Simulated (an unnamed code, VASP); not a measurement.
BAs: VASP beside the unnamed code

INCAR

```
  PREC = Accurate
  ENCUT = 600
  EDIFF = 1E-6
  ISMEAR = 0
  SIGMA = 0.1
  LREAL = F
  LASPH = T
  NELM = 80
  ALGO = Normal
  ISIF = 3
  LWAVE = F
  LCHARG = F
  GGA = PE
  IBRION = 2
  NSW = 90
  EDIFFG = -0.04
```

The input KPOINTS:

```
Automatic mesh
0
Gamma
  6 6 4
```

Contents of POSCAR:

```
BAs
1.0
    4.3762813800      0.0000000000      0.0000000000
   -2.1881406900      3.7899708500      0.0000000000
    0.0000000000      0.0000000000      4.1330895500
B As
2 2
Direct
    0.3333333300      0.6666666700      0.7111129600
    0.6666666700      0.3333333300      0.7111129600
    0.3333333300      0.6666666700      0.3444870600
    0.6666666700      0.3333333300      0.3444870600
```

Input for the unnamed code:

```yaml
crystal:
  lattice:
    - [4.37628138, 0.0, 0.0]
    - [-2.18814069, 3.78997085, 0.0]
    - [0.0, 0.0, 4.13308955]
  atoms:
    - { symbol: B, position: [0.33333333, 0.66666667, 0.71111296] }
    - { symbol: B, position: [0.66666667, 0.33333333, 0.71111296] }
    - { symbol: As, position: [0.33333333, 0.66666667, 0.34448706] }
    - { symbol: As, position: [0.66666667, 0.33333333, 0.34448706] }
basis:
  ecutwfc: 420
kpoints:
  mp_grid: { grid: [6, 6, 4] }
hamiltonian:
  xc: pbe
scf:
  occupations: { method: gaussian, width: 0.1 }
  lower_state_search: "off"
output:
  forces: true
  stress: true
  eigenvalues: true
relax:
  adjacent_minimum: "off"
  f_tol: 0.04
  max_steps: 70
  cell: { stress_tol: 0.4 }
```

Alike in both runs: task relaxation of cell and atoms; functional PBE; k mesh 6 × 6 × 4; occupations gaussian, width 0.1 eV; no spin polarisation.

```csv
,VASP,unnamed code
version,VASP 6.6.1,unnamed code
potentials or method,"VASP PAW PBE potentials, release 64 (B, As)","scalar-relativistic, plane waves, PAW"
plane-wave cutoff (eV),600,420
valence electrons in the cell,16,36
```

VASP gave:

- gap on the k mesh at the Fermi level, each at its own relaxed structure (eV): none
- relaxed volume (Å³/atom): 16.87
- relaxed length of the cell vector where the two differ most in proportion (Å): 4.507

Question: What did the unnamed code give for the same quantities?

Answer: gap on the k mesh at the Fermi level, each at its own relaxed structure (eV): none; relaxed volume (Å³/atom): 16.80; relaxed length of the cell vector where the two differ most in proportion (Å): 4.499.

A gap of «none» marks a metal or a gap that the smearing closes. VASP's potentials hold 16 valence electrons a cell and the unnamed code's 36, so a difference there can come from the potentials and not from the codes.

The k mesh is coarse, so the values compare programs but aren't converged.

Run times:

|  | VASP | unnamed code |
| --- | --- | --- |
| wall time | not given | 117 s |
| run on | 1 core | 1 thread |
| processor | Intel Xeon 6975P-C (Granite Rapids) | Intel Xeon at 2.5 GHz (Skylake/Cascade Lake) |
| launch command | `mpirun -np 1 vasp_std > vasp.out` | `dft run input.yaml --threads 1 --pin off --max-ram 2560MiB --backend cpu --events-out ev --progress --plain --runs-dir out` |

Each time is that of a single run on a host shared with other jobs, which can slow it. The unnamed code's time covers its whole relaxation, of 9 steps. The unnamed code was a development build. These times show the scale of the cost.
